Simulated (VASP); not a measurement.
# ZrSe3 (P2_1/m) in VASP: single point with LDA

Aim: the single point of ZrSe3 with LDA.

Program: VASP 6.6.1. These are calculated values, not measurements. Logs are shortened: lines on timing, memory, paths and dates and some standing lists are left out, and cuts for length are marked.

**1. The cell of the first run**

It takes space group P2_1/m (No. 11, monoclinic). The conventional cell has a = 5.411 Å, b = 3.749 Å, c = 9.444 Å, α = 90.00°, β = 97.48°, γ = 90.00°. Within 3.6 Å of Zr (site symmetry m) lie 8 Se at 2.72 to 2.87 Å. Within 3.6 Å of Se (site symmetry m) lie 4 Zr at 2.72 to 2.87 Å and 8 Se at 3.44 to 3.56 Å. Within 3.1 Å of Se (site symmetry m) lie 2 Se at 2.34 to 3.07 Å and 2 Zr at 2.73 Å. Se (site symmetry m) has 2 Se at 2.34 to 3.07 Å and 2 Zr at 2.74 Å within 3.1 Å.

**2. Single point, LDA**

The input, INCAR:

```
SYSTEM = ZrSe3
PREC = Accurate
ENCUT = 500
EDIFF = 1E-6
ISMEAR = 0
SIGMA = 0.1
LREAL = .FALSE.
LASPH = .TRUE.
NELM = 120
ALGO = Normal
ISIF = 2
LWAVE = .FALSE.
LCHARG = .FALSE.
NBANDS = 40
GGA_COMPAT = .FALSE.
```

The input, KPOINTS:

```
Automatic mesh
0
G
  4 6 2
  0 0 0
```

The input, POSCAR:

```
ZrSe3
1.0
    5.4109000000      0.0000000000      0.0000000000
    0.0000000000      3.7488000000      0.0000000000
   -1.2294209091      0.0000000000      9.3636349901
Zr Se
2 6
Direct
    0.2850000000      0.2500000000      0.6560000000
    0.7150000000      0.7500000000      0.3440000000
    0.7620000000      0.2500000000      0.5540000000
    0.2380000000      0.7500000000      0.4460000000
    0.4560000000      0.2500000000      0.1740000000
    0.5440000000      0.7500000000      0.8260000000
    0.8880000000      0.2500000000      0.1690000000
    0.1120000000      0.7500000000      0.8310000000
```

Potentials or basis: VASP PAW LDA potentials, release 64 (Zr_sv, Se).

Run with:

```sh
$ cat potpaw_LDA.64/Zr_sv/POTCAR potpaw_LDA.64/Se/POTCAR > POTCAR
$ mpirun -np 1 vasp_std > vasp.out
```

OUTCAR:

```text
SYSTEM = ZrSe3
   PREC = Accurate
   ENCUT = 500
   EDIFF = 1E-6
   ISMEAR = 0
   LREAL = .FALSE.
   LASPH = .TRUE.
   NELM = 120
   ISIF = 2

 ion  position               nearest neighbor table
   1  0.285  0.250  0.656-   4 2.72   4 2.72   6 2.73   6 2.73   8 2.74   8 2.74   3 2.87   3 2.87

   2  0.715  0.750  0.344-   3 2.72   3 2.72   5 2.73   5 2.73   7 2.74   7 2.74   4 2.87   4 2.87

   3  0.762  0.250  0.554-   2 2.72   2 2.72   1 2.87   1 2.87
   4  0.238  0.750  0.446-   1 2.72   1 2.72   2 2.87   2 2.87
   5  0.456  0.250  0.174-   7 2.34   2 2.73   2 2.73
   6  0.544  0.750  0.826-   8 2.34   1 2.73   1 2.73
   7  0.888  0.250  0.169-   5 2.34   2 2.74   2 2.74
   8  0.112  0.750  0.831-   6 2.34   1 2.74   1 2.74

  LATTYP: Found a simple monoclinic cell.
 ALAT       =     5.4109000000
 B/A-ratio  =     0.6928237447
 C/A-ratio  =     1.7453658356
 COS(beta)  =    -0.1301801047

  Lattice vectors:

 A1 = (   5.4109000000,   0.0000000000,   0.0000000000)
 A2 = (   0.0000000000,   3.7488000000,   0.0000000000)
 A3 = (  -1.2294209091,   0.0000000000,   9.3636349901)

Analysis of symmetry for initial positions (statically):
=====================================================================
 Subroutine PRICEL returns:
 Original cell was already a primitive cell.

 Routine SETGRP: Setting up the symmetry group for a
 simple monoclinic supercell.

 Subroutine GETGRP returns: Found  4 space group operations
 (whereof  2 operations were pure point group operations)
 out of a pool of  4 trial point group operations.

The static configuration has the point symmetry S_2 .
 The point group associated with its full space group is C_2h.

Analysis of symmetry for dynamics (positions and initial velocities):
=====================================================================
 Subroutine PRICEL returns:
 Original cell was already a primitive cell.

 Routine SETGRP: Setting up the symmetry group for a
 simple monoclinic supercell.

 Subroutine GETGRP returns: Found  4 space group operations
 (whereof  2 operations were pure point group operations)
 out of a pool of  4 trial point group operations.

The dynamic configuration has the point symmetry S_2 .
 The point group associated with its full space group is C_2h.

 Subroutine INISYM returns: Found  4 space group operations
 (whereof  2 operations are pure point group operations),
 and found     1 'primitive' translations

----------------------------------------------------------------------------------------

                                     Primitive cell

  volume of cell :     189.9355

  direct lattice vectors                    reciprocal lattice vectors
     5.410900000  0.000000000  0.000000000     0.184812138  0.000000000  0.024265353
     0.000000000  3.748800000  0.000000000     0.000000000  0.266752027  0.000000000
    -1.229420909  0.000000000  9.363634990     0.000000000  0.000000000  0.106796132

  length of vectors
     5.410900000  3.748800000  9.444000000     0.186398320  0.266752027  0.106796132

  position of ions in fractional coordinates (direct lattice)
     0.285000000  0.250000000  0.656000000
     0.715000000  0.750000000  0.344000000
     0.762000000  0.250000000  0.554000000
     0.238000000  0.750000000  0.446000000
     0.456000000  0.250000000  0.174000000
     0.544000000  0.750000000  0.826000000
     0.888000000  0.250000000  0.169000000
     0.112000000  0.750000000  0.831000000

  ion indices of the primitive-cell ions
   primitive index   ion index
                 1           1
                 2           2
                 3           3
                 4           4
                 5           5
                 6           6
                 7           7
                 8           8

----------------------------------------------------------------------------------------

 KPOINTS: Automatic mesh

Automatic generation of k-mesh.
 Grid dimensions read from file:
 generate k-points for:    4    6    2

 Generating k-lattice:

  Cartesian coordinates                     Fractional coordinates (reciprocal lattice)
     0.046203035  0.000000000  0.006066338     0.250000000  0.000000000  0.000000000
     0.000000000  0.044458671  0.000000000     0.000000000  0.166666667  0.000000000
     0.000000000  0.000000000  0.053398066     0.000000000  0.000000000  0.500000000

  Length of vectors
     0.046599580  0.044458671  0.053398066

  Shift w.r.t. Gamma in fractional coordinates (k-lattice)
     0.000000000  0.000000000  0.000000000

 Subroutine IBZKPT returns following result:
 ===========================================

 Found     24 irreducible k-points:

 Following reciprocal coordinates:
            Coordinates               Weight
  0.000000  0.000000  0.000000      1.000000
  0.250000  0.000000 -0.000000      2.000000
  0.500000  0.000000 -0.000000      1.000000
  0.000000  0.166667  0.000000      2.000000
  0.250000  0.166667 -0.000000      4.000000
  0.500000  0.166667 -0.000000      2.000000
[... 16 lines left out ...]
  0.250000  0.500000  0.500000      2.000000
  0.500000  0.500000  0.500000      1.000000
   k-points           NKPTS =     24   k-points in BZ     NKDIM =     24   number of bands    NBANDS=     40
   number of dos      NEDOS =    301   number of ions     NIONS =      8
   total plane-waves  NPLWV =  78400
   dimension x,y,z NGX =    40 NGY =   28 NGZ =   70
   dimension x,y,z NGXF=    80 NGYF=   56 NGZF=  140
   ions per type =               2   6
   NGX,Y,Z   is equivalent  to a cutoff of  12.29, 12.42, 12.32 a.u.
   NGXF,Y,Z  is equivalent  to a cutoff of  24.58, 24.83, 24.64 a.u.
 SYSTEM =  ZrSe3
   PREC   = accura    normal or accurate (medium, high low for compatibility)
   ISTART =      0    job   : 0-new  1-cont  2-samecut
   ICHARG =      2    charge: 1-file 2-atom 10-const
   ISPIN  =      1    spin polarized calculation?
   LNONCOLLINEAR =      F non collinear calculations
   LSORBIT =      F    spin-orbit coupling
   LASPH  =      T    aspherical Exc in radial PAW
   ENCUT  =  500.0 eV  36.75 Ry    6.06 a.u.   9.87  6.83 17.22*2*pi/ulx,y,z
   NELM   =    120;   NELMIN=  2; NELMDL= -5     # of ELM steps
   EDIFF  = 0.1E-05   stopping-criterion for ELM
   LREAL  =      F    real-space projection
   EDIFFG = 0.1E-04   stopping-criterion for IOM
   NSW    =      0    number of steps for IOM
   IBRION =     -1    ionic relax: 0-MD 1-quasi-New 2-CG
   NFREE  =      0    steps in history (QN), initial steepest desc. (CG)
   ISIF   =      2    stress and relaxation
   ISYM   =      2    0-nonsym 1-usesym 2-fastsym
   POTIM  = 0.5000    time-step for ionic-motion
   TEBEG  =    0.0;   TEEND  =   0.0 temperature during run
   PSTRESS=    0.0 pullay stress
   NELECT =      60.0000    total number of electrons
   NUPDOWN=      -1.0000    fix difference up-down
   EMIN   =  10.00;   EMAX   =-10.00  energy-range for DOS
   EFERMI =   0.00;   METHOD = LEGACY
   ISMEAR =     0;   SIGMA  =   0.10  broadening in eV -4-tet -1-fermi 0-gaus
   EFERMI_NEDOS =   21; number of points for ismear=-14 and -15
   IALGO  =     38    algorithm
   IMIX   =      4    mixing-type and parameters
     AMIX     =   0.40;   BMIX     =  1.00
     AMIX_MAG =   1.60;   BMIX_MAG =  1.00
  volume/ion in A,a.u.               =      23.74       160.22
  Fermi-wavevector in a.u.,A,eV,Ry     =   1.114953  2.106955 16.913672  1.243120
  Thomas-Fermi vector in A             =   2.251553
   LORBIT       =      0    0 simple, 1 ext, 2 COOP (PROOUT), +10 PAW based schemes
   GGA     = CA    functional components
   LHFCALC =     F    Hartree Fock is set to
   AEXX    =    0.0000 exact exchange contribution
   IVDW    =     0    specifies the selected vdW correction
   LEPSILON=     F    determine dielectric tensor
   LRPA    =     F    only Hartree local field effects (RPA)
 non-spin polarized calculation
 Gauss-broadening in eV      SIGMA  =   0.10
  energy-cutoff  :      500.00
  volume of cell :      189.94
 maximum number of plane-waves:      4848
 NGX is ok and might be reduce to    40
   NGX = 19   NGY = 13   NGZ = 35

 number of electron      59.9999997 magnetization

 Free energy of the ion-electron system (eV)
  ---------------------------------------------------
  ext. energy  EPLUGINS =         0.00000000
  ---------------------------------------------------
  free energy    TOTEN  =       -52.22554121 eV

  energy without entropy =      -52.22499744  energy(sigma->0) =      -52.22526932

 E-fermi :   4.8560     XC(G=0): -10.0647

 val. band max:        4.7209162135   @ k =   0.0000   0.0000   0.0000
 cond. band min:       5.0160755951   @ k =   0.5000   0.1667  -0.0000
 fundamental gap:      0.2951593816
 Fermi energy:         4.8559541923

 k-point     1 :       0.0000    0.0000    0.0000
  band No.  band energies     occupation
      1     -44.0570      2.00000
      2     -44.0552      2.00000
      3     -22.3493      2.00000
      4     -22.3204      2.00000
      5     -22.2422      2.00000
      6     -22.2356      2.00000
[... 32 lines left out ...]
     39       8.2685      0.00000
     40       8.9477      0.00000

 k-point     2 :       0.2500    0.0000   -0.0000
  band No.  band energies     occupation
      1     -44.0567      2.00000
      2     -44.0555      2.00000
      3     -22.3457      2.00000
      4     -22.3253      2.00000
      5     -22.2412      2.00000
      6     -22.2365      2.00000
[... 32 lines left out ...]
     39       8.5727      0.00000
     40       8.5826      0.00000

 k-point     3 :       0.5000    0.0000   -0.0000
  band No.  band energies     occupation
      1     -44.0561      2.00000
      2     -44.0561      2.00000
      3     -22.3370      2.00000
      4     -22.3353      2.00000
      5     -22.2388      2.00000
      6     -22.2388      2.00000
[... 853 lines left out ...]
  band No.  band energies     occupation
      1     -44.0481      2.00000
      2     -44.0481      2.00000
      3     -22.4069      2.00000
      4     -22.4069      2.00000
      5     -22.2962      2.00000
      6     -22.2962      2.00000
[... 32 lines left out ...]
     39       8.8737      0.00000
     40       8.8737      0.00000

 k-point    24 :       0.5000    0.5000    0.5000
  band No.  band energies     occupation
      1     -44.0481      2.00000
      2     -44.0481      2.00000
      3     -22.4065      2.00000
      4     -22.4065      2.00000
      5     -22.2965      2.00000
      6     -22.2965      2.00000
[... 32 lines left out ...]
     39       8.8041      0.00000
     40       8.8041      0.00000

------------------------ aborting loop because EDIFF is reached ----------------------------------------

  FORCE on cell =-STRESS in cart. coord.  units (eV):
  Direction    XX          YY          ZZ          XY          YZ          ZX
  --------------------------------------------------------------------------------------
  -------------------------------------------------------------------------------------
  Total       -2.2491111     -3.0079670     -2.2842299      0.0000000      0.0000000     -0.0166269
  in kB      -18.9720931    -25.3733261    -19.2683328      0.0000000      0.0000000     -0.1402537
  external PRESSURE =     -21.2045840 kB  Pullay stress =       0.0000000 kB

 VOLUME and BASIS-vectors are now :
 -----------------------------------------------------------------------------
  energy-cutoff  :      500.00
  volume of cell :      189.94
      direct lattice vectors                 reciprocal lattice vectors
     5.410900000  0.000000000  0.000000000     0.184812138  0.000000000  0.024265353
     0.000000000  3.748800000  0.000000000     0.000000000  0.266752027  0.000000000
    -1.229420909  0.000000000  9.363634990     0.000000000  0.000000000  0.106796132

 POSITION                                       TOTAL-FORCE (eV/Angst)
 -----------------------------------------------------------------------------------
      0.73561      0.93720      6.14254         0.007584      0.000000      0.122778
      3.44587      2.81160      3.22109        -0.007584     -0.000000     -0.122778
      3.44201      0.93720      5.18745         0.027420     -0.000000      0.102716
      0.73947      2.81160      4.17618        -0.027420     -0.000000     -0.102716
      2.25345      0.93720      1.62927        -0.165271     -0.000000      0.147652
      1.92803      2.81160      7.73436         0.165271     -0.000000     -0.147652
      4.59711      0.93720      1.58245         0.178470     -0.000000      0.146137
     -0.41563      2.81160      7.78118        -0.178470     -0.000000     -0.146137
 -----------------------------------------------------------------------------------
    total drift:                                0.000000      0.000000     -0.000000

  FREE ENERGIE OF THE ION-ELECTRON SYSTEM (eV)
  ---------------------------------------------------
  free  energy   TOTEN  =       -52.2255412098 eV

  energy  without entropy=      -52.2249974363  energy(sigma->0) =      -52.22526932
```

It took 4 min on 1 thread of Intel Xeon (Emerald Rapids), shared host; peak memory 0.3 GiB.

What came out:

| Item | Value |
| --- | --- |
| Free energy | -52.2255 eV |
| Pressure | -2.1 GPa |
| Largest force | 0.231 eV/Å |
| Band gap on the k mesh | 0.30 eV (least direct gap 0.58 eV) |

Forces on the atoms (eV/Å):
```
Zr   0.008  0.000  0.123
Zr  -0.008  0.000 -0.123
Se   0.027  0.000  0.103
Se  -0.027  0.000 -0.103
Se  -0.165  0.000  0.148
Se   0.165  0.000 -0.148
Se   0.178  0.000  0.146
Se  -0.178  0.000 -0.146
```

Stress tensor (GPa, compression positive):
```
-1.90  0.00 -0.01
 0.00 -2.54  0.00
-0.01  0.00 -1.93
```

A k mesh can miss the band edges.
